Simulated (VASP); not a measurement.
# Mn (Fd-3m) in VASP: relaxation of cell and atoms with PBEsol

Aim: the relaxation of cell and atoms of Mn with PBEsol.

Everything below comes from runs of VASP 6.6.1. Logs are shortened: lines on timing, memory, paths and dates and some standing lists are left out, and cuts for length are marked.

### Step 1. The cell of the first run

Symmetry: Fd-3m, No. 227, cubic system. Conventional cell: a = 4.724 Å, b = 4.724 Å, c = 4.724 Å, α = 90.00°, β = 90.00°, γ = 90.00°. Within 2.7 Å of Mn (site symmetry -43m) lie 4 Mn at 2.05 Å.

This isn't the form of Mn at room conditions, which is a 58-atom cubic cell.

### Step 2. Relaxation of cell and atoms, PBEsol, collinear spin, ferromagnetic start

The input, INCAR:

```
PREC = Accurate
ENCUT = 600
EDIFF = 1E-7
ISMEAR = -1
SIGMA = 0.08
LREAL = F
LASPH = T
NELM = 150
ALGO = Normal
ISIF = 3
LWAVE = F
LCHARG = F
ISPIN = 2
MAGMOM = 3 3
LORBIT = 11
LMAXMIX = 4
GGA = PS
IBRION = 2
NSW = 60
EDIFFG = -0.005
```

The input, KPOINTS:

```
regular mesh
0
Gamma
  15 15 15
```

The input, POSCAR:

```
Mn
1.0
    0.0000000000      2.3619879353      2.3619879353
    2.3619879353      0.0000000000      2.3619879353
    2.3619879353      2.3619879353      0.0000000000
Mn
2
Direct
   -0.1250000000     -0.1250000000     -0.1250000000
    0.1250000000      0.1250000000      0.1250000000
```

Potentials or basis: VASP PAW PBE potentials, release 64 (Mn_pv).

Launch:

```sh
$ cat potpaw_PBE.64/Mn_pv/POTCAR > POTCAR
$ mpirun -np 1 vasp_std > vasp.out
```

OUTCAR:

```text
PREC = Accurate
   ENCUT = 600
   EDIFF = 1E-7
   ISMEAR = -1
   LREAL = F
   LASPH = T
   NELM = 150
   ISIF = 3
   ISPIN = 2
   LORBIT = 11
   GGA = PS
   IBRION = 2
   NSW = 60
   EDIFFG = -0.005

 ion  position               nearest neighbor table
   1  0.875  0.875  0.875-   2 2.05   2 2.05   2 2.05   2 2.05
   2  0.125  0.125  0.125-   1 2.05   1 2.05   1 2.05   1 2.05

  LATTYP: Found a face centered cubic cell.
 ALAT       =     4.7239758706

  Lattice vectors:

 A1 = (   0.0000000000,   2.3619879353,   2.3619879353)
 A2 = (   2.3619879353,   0.0000000000,   2.3619879353)
 A3 = (   2.3619879353,   2.3619879353,   0.0000000000)

Analysis of symmetry for initial positions (statically):
=====================================================================
 Subroutine PRICEL returns:
 Original cell was already a primitive cell.

 Routine SETGRP: Setting up the symmetry group for a
 face centered cubic supercell.

 Subroutine GETGRP returns: Found 48 space group operations
 (whereof 12 operations were pure point group operations)
 out of a pool of 48 trial point group operations.

The static configuration has the point symmetry D_3d.
 The point group associated with its full space group is O_h .

Analysis of symmetry for dynamics (positions and initial velocities):
=====================================================================
 Subroutine PRICEL returns:
 Original cell was already a primitive cell.

 Routine SETGRP: Setting up the symmetry group for a
 face centered cubic supercell.

 Subroutine GETGRP returns: Found 48 space group operations
 (whereof 12 operations were pure point group operations)
 out of a pool of 48 trial point group operations.

The dynamic configuration has the point symmetry D_3d.
 The point group associated with its full space group is O_h .

Analysis of structural, dynamic, and magnetic symmetry:
=====================================================================
 Subroutine PRICEL returns:
 Original cell was already a primitive cell.

 Routine SETGRP: Setting up the symmetry group for a
 face centered cubic supercell.

 Subroutine GETGRP returns: Found 48 space group operations
 (whereof 12 operations were pure point group operations)
 out of a pool of 48 trial point group operations.

The overall configuration has the point symmetry D_3d.
 The point group associated with its full space group is O_h .

 Subroutine INISYM returns: Found 48 space group operations
 (whereof 12 operations are pure point group operations),
 and found     1 'primitive' translations

----------------------------------------------------------------------------------------

                                     Primitive cell

  volume of cell :      26.3550

  direct lattice vectors                    reciprocal lattice vectors
     0.000000000  2.361987935  2.361987935    -0.211686094  0.211686094  0.211686094
     2.361987935  0.000000000  2.361987935     0.211686094 -0.211686094  0.211686094
     2.361987935  2.361987935  0.000000000     0.211686094  0.211686094 -0.211686094

  length of vectors
     3.340355372  3.340355372  3.340355372     0.366651070  0.366651070  0.366651070

  position of ions in fractional coordinates (direct lattice)
     0.875000000  0.875000000  0.875000000
     0.125000000  0.125000000  0.125000000

  ion indices of the primitive-cell ions
   primitive index   ion index
                 1           1
                 2           2

----------------------------------------------------------------------------------------

 KPOINTS: regular mesh

Automatic generation of k-mesh.
 Grid dimensions read from file:
 generate k-points for:   15   15   15

 Generating k-lattice:

  Cartesian coordinates                     Fractional coordinates (reciprocal lattice)
    -0.014112406  0.014112406  0.014112406     0.066666667  0.000000000  0.000000000
     0.014112406 -0.014112406  0.014112406     0.000000000  0.066666667  0.000000000
     0.014112406  0.014112406 -0.014112406     0.000000000  0.000000000  0.066666667

  Length of vectors
     0.024443405  0.024443405  0.024443405

  Shift w.r.t. Gamma in fractional coordinates (k-lattice)
     0.000000000  0.000000000  0.000000000

 Subroutine IBZKPT returns following result:
 ===========================================

 Found    120 irreducible k-points:

 Following reciprocal coordinates:
            Coordinates               Weight
  0.000000  0.000000  0.000000      1.000000
  0.066667  0.000000  0.000000      8.000000
  0.133333  0.000000  0.000000      8.000000
  0.200000  0.000000  0.000000      8.000000
  0.266667  0.000000  0.000000      8.000000
  0.333333  0.000000  0.000000      8.000000
[... 16 lines left out ...]
  0.133333  0.133333  0.000000      6.000000
  0.200000  0.133333  0.000000     24.000000
 [... further k-points ...]
   k-points           NKPTS =    120   k-points in BZ     NKDIM =    120   number of bands    NBANDS=     20
   number of dos      NEDOS =    301   number of ions     NIONS =      2
   total plane-waves  NPLWV =  21952
   dimension x,y,z NGX =    28 NGY =   28 NGZ =   28
   dimension x,y,z NGXF=    56 NGYF=   56 NGZF=   56
   ions per type =               2
   NGX,Y,Z   is equivalent  to a cutoff of  13.94, 13.94, 13.94 a.u.
   NGXF,Y,Z  is equivalent  to a cutoff of  27.87, 27.87, 27.87 a.u.
 SYSTEM =  unknown system
   PREC   = accura    normal or accurate (medium, high low for compatibility)
   ISTART =      0    job   : 0-new  1-cont  2-samecut
   ICHARG =      2    charge: 1-file 2-atom 10-const
   ISPIN  =      2    spin polarized calculation?
   LNONCOLLINEAR =      F non collinear calculations
   LSORBIT =      F    spin-orbit coupling
   LASPH  =      T    aspherical Exc in radial PAW
   ENCUT  =  600.0 eV  44.10 Ry    6.64 a.u.   6.67  6.67  6.67*2*pi/ulx,y,z
   NELM   =    150;   NELMIN=  2; NELMDL= -5     # of ELM steps
   EDIFF  = 0.1E-06   stopping-criterion for ELM
   LREAL  =      F    real-space projection
   EDIFFG = -.5E-02   stopping-criterion for IOM
   NSW    =     60    number of steps for IOM
   IBRION =      2    ionic relax: 0-MD 1-quasi-New 2-CG
   NFREE  =      1    steps in history (QN), initial steepest desc. (CG)
   ISIF   =      3    stress and relaxation
   ISYM   =      2    0-nonsym 1-usesym 2-fastsym
   POTIM  = 0.5000    time-step for ionic-motion
   TEBEG  =    0.0;   TEEND  =   0.0 temperature during run
   PSTRESS=    0.0 pullay stress
   NELECT =      26.0000    total number of electrons
   NUPDOWN=      -1.0000    fix difference up-down
   EMIN   =  10.00;   EMAX   =-10.00  energy-range for DOS
   EFERMI =   0.00;   METHOD = LEGACY
   ISMEAR =    -1;   SIGMA  =   0.08  broadening in eV -4-tet -1-fermi 0-gaus
   EFERMI_NEDOS =   21; number of points for ismear=-14 and -15
   IALGO  =     38    algorithm
   IMIX   =      4    mixing-type and parameters
     AMIX     =   0.40;   BMIX     =  1.00
     AMIX_MAG =   1.60;   BMIX_MAG =  1.00
  volume/ion in A,a.u.               =      13.18        88.93
  Fermi-wavevector in a.u.,A,eV,Ry     =   1.629715  3.079714 36.136670  2.655970
  Thomas-Fermi vector in A             =   2.722135
   LORBIT       =     11    0 simple, 1 ext, 2 COOP (PROOUT), +10 PAW based schemes
   GGA     = PS    functional components
   LHFCALC =     F    Hartree Fock is set to
   AEXX    =    0.0000 exact exchange contribution
   IVDW    =     0    specifies the selected vdW correction
   LEPSILON=     F    determine dielectric tensor
   LRPA    =     F    only Hartree local field effects (RPA)
 conjugate gradient relaxation of ions
 spin polarized calculation
  energy-cutoff  :      600.00
  volume of cell :       26.36
 maximum number of plane-waves:       901
   NGX = 13   NGY = 13   NGZ = 13

--------------------------------------- Ionic step        1  -------------------------------------------

 number of electron      25.9999982 magnetization       0.0011487

 number of electron      25.9999982 magnetization      -0.0000273

 Free energy of the ion-electron system (eV)
  ---------------------------------------------------
  ext. energy  EPLUGINS =         0.00000000
  ---------------------------------------------------
  free energy    TOTEN  =       -16.30841442 eV

  energy without entropy =      -16.27025555  energy(sigma->0) =      -16.28933499

------------------------ aborting loop because EDIFF is reached ----------------------------------------

  FORCE on cell =-STRESS in cart. coord.  units (eV):
  Direction    XX          YY          ZZ          XY          YZ          ZX
  --------------------------------------------------------------------------------------
  -------------------------------------------------------------------------------------
  Total        3.4519393      3.4519393      3.4519393     -0.0000000      0.0000000      0.0000000
  in kB      209.8508372    209.8508372    209.8508372     -0.0000000      0.0000000      0.0000000
  external PRESSURE =     209.8508372 kB  Pullay stress =       0.0000000 kB
[... 93 lines left out ...]
  FREE ENERGIE OF THE ION-ELECTRON SYSTEM (eV)
  ---------------------------------------------------
  free  energy   TOTEN  =       -16.4791435325 eV

  energy  without entropy=      -16.4405578307  energy(sigma->0) =      -16.45985068

[... ionic steps 4 to 14 ...]

--------------------------------------- Ionic step       15  -------------------------------------------

 number of electron      26.0000001 magnetization      -0.0000000

------------------------ aborting loop because EDIFF is reached ----------------------------------------

  FORCE on cell =-STRESS in cart. coord.  units (eV):
  Direction    XX          YY          ZZ          XY          YZ          ZX
  --------------------------------------------------------------------------------------
  -------------------------------------------------------------------------------------
  Total        0.0354583      0.0354583      0.0354583     -0.0000000      0.0000000      0.0000000
  in kB        1.9465246      1.9465246      1.9465246     -0.0000000      0.0000000      0.0000000
  external PRESSURE =       1.9465246 kB  Pullay stress =       0.0000000 kB
[... 61 lines left out ...]
--------------------------------------- Ionic step       17  -------------------------------------------

 number of electron      26.0000000 magnetization      -0.0000000

 number of electron      26.0000000 magnetization       0.0000000

 Free energy of the ion-electron system (eV)
  ---------------------------------------------------
  ext. energy  EPLUGINS =         0.00000000
  ---------------------------------------------------
  free energy    TOTEN  =       -16.47930007 eV

  energy without entropy =      -16.44076196  energy(sigma->0) =      -16.46003101

 E-fermi :   6.2864     XC(G=0): -12.0673

 val. band max:        6.2703062307   @ k =  -0.4000   0.4667   0.0667
 cond. band min:       6.2872364593   @ k =  -0.4000   0.4000   0.0000
 fundamental gap:      0.0169302285
 Fermi energy:         6.2864366224

 spin component 1

 k-point     1 :       0.0000    0.0000    0.0000
  band No.  band energies     occupation
      1     -41.4981      1.00000
      2     -41.4981      1.00000
      3     -41.4981      1.00000
      4     -40.7009      1.00000
      5     -40.7009      1.00000
      6     -40.7009      1.00000
[... 12 lines left out ...]
     19      21.1362      0.00000
[... 513 lines left out ...]
      4     -40.7553      1.00000
      5     -40.6452      1.00000
      6     -40.6449      1.00000
[... 12 lines left out ...]
     19      17.3807      0.00000
     20      19.0622      0.00000

 [... further k-points ...]

 spin component 2

 k-point     1 :       0.0000    0.0000    0.0000
  band No.  band energies     occupation
      1     -41.4981      1.00000
      2     -41.4981      1.00000
      3     -41.4981      1.00000
      4     -40.7009      1.00000
      5     -40.7009      1.00000
      6     -40.7009      1.00000
[... 12 lines left out ...]
     19      21.1362      0.00000
[... 513 lines left out ...]
      4     -40.7553      1.00000
      5     -40.6452      1.00000
      6     -40.6449      1.00000
[... 12 lines left out ...]
     19      17.3807      0.00000
     20      19.0622      0.00000

 [... further k-points ...]

------------------------ aborting loop because EDIFF is reached ----------------------------------------

  FORCE on cell =-STRESS in cart. coord.  units (eV):
  Direction    XX          YY          ZZ          XY          YZ          ZX
  --------------------------------------------------------------------------------------
  -------------------------------------------------------------------------------------
  Total       -0.0058003     -0.0058003     -0.0058003      0.0000000      0.0000000      0.0000000
  in kB       -0.3180243     -0.3180243     -0.3180243      0.0000000      0.0000000      0.0000000
  external PRESSURE =      -0.3180243 kB  Pullay stress =       0.0000000 kB
[... 17 lines left out ...]
  FREE ENERGIE OF THE ION-ELECTRON SYSTEM (eV)
  ---------------------------------------------------
  free  energy   TOTEN  =       -16.4793000679 eV

  energy  without entropy=      -16.4407619567  energy(sigma->0) =      -16.46003101

 reached required accuracy - stopping structural energy minimisation

 total charge

# of ion       s       p       d       tot
------------------------------------------
    1        0.497   6.275   5.348  12.120
    2        0.497   6.275   5.348  12.120
--------------------------------------------------
tot          0.993  12.551  10.696  24.240

 magnetization (x)

# of ion       s       p       d       tot
------------------------------------------
    1       -0.000  -0.000  -0.000  -0.000
    2       -0.000  -0.000  -0.000  -0.000
--------------------------------------------------
tot         -0.000  -0.000  -0.000  -0.000
```

Run time: 12 min. Hardware: 1 thread of Intel Xeon 8259CL, shared host; peak memory 0.26 GiB.

Results:

```yaml
Free_energy: -16.4793 eV
Relaxed_volume: 14.61 Å³/atom
Relaxed_cell: a = 3.457 Å, b = 3.457 Å, c = 3.457 Å, α = 60.00°, β = 60.00°, γ = 60.00°
Space_group_after_relaxing_to_0.1_Å: Fd-3m (No. 227)
Energy_gained_by_relaxing: 85.4 meV/atom
Ionic_steps: 17
Pressure_after_relaxing: 0.0 GPa
Band_gap_on_the_k_mesh: zero (filled and empty bands overlap)
Net_moment: 0.00 μB per cell
Valence_electrons_inside_the_program's_atomic_spheres: Mn 12.12
```

Step by step:
| step | energy change (eV) | largest force (eV/Å) | pressure (GPa) | volume (Å³) |
| --- | --- | --- | --- | --- |
| 1 | 0.0000 | 0.0000 | 20.99 | 26.36 |
| 2 | 0.0797 | 0.0000 | -16.66 | 33.50 |
| 3 | -0.1707 | 0.0000 | -0.53 | 29.31 |
| 4 | -0.1709 | 0.0000 | -0.06 | 29.23 |
| 5 | -0.1708 | 0.0000 | 0.27 | 29.17 |
| 6 | -0.1708 | 0.0000 | 0.25 | 29.17 |
| 7 | -0.1709 | 0.0000 | 0.25 | 29.17 |
| 8 | -0.1709 | 0.0000 | 0.24 | 29.17 |
| 9 | -0.1709 | 0.0000 | 0.23 | 29.17 |
| 10 | -0.1709 | 0.0000 | 0.22 | 29.17 |
| 11 | -0.1709 | 0.0000 | 0.23 | 29.17 |
| 12 | -0.1709 | 0.0000 | 0.22 | 29.18 |
| 13 | -0.1709 | 0.0000 | 0.23 | 29.18 |
| 14 | -0.1709 | 0.0000 | 0.22 | 29.18 |
| 15 | -0.1709 | 0.0000 | 0.19 | 29.19 |
| 16 | -0.1709 | 0.0000 | 0.11 | 29.20 |
| 17 | -0.1709 | 0.0000 | -0.03 | 29.22 |

Final structure:
```xyz
2
Lattice="0.0000 2.4447 2.4447 2.4447 0.0000 2.4447 2.4447 2.4447 0.0000" Properties=species:S:1:pos:R:3 pbc="T T T"
Mn    4.2782    4.2782    4.2782
Mn    0.6112    0.6112    0.6112
```

Levels at points of the mesh, in eV from the Fermi level:
Spin up:
```
           k point  band 10  band 11  band 12  band 13  band 14  band 15  band 16  band 17
(0.00, 0.00, 0.00)    -1.76    -1.76    -1.76     0.45     0.45     0.45     2.37     2.37
```
Spin down:
```tsv
k point	band 11	band 12	band 13	band 14	band 15	band 16
(0.00, 0.00, 0.00)	-1.76	-1.76	0.45	0.45	0.45	2.37
```

Caveat: the moments typed at the start vanished in this run; the PAW data sets were made with another functional, which shifts forces and pressure a little.
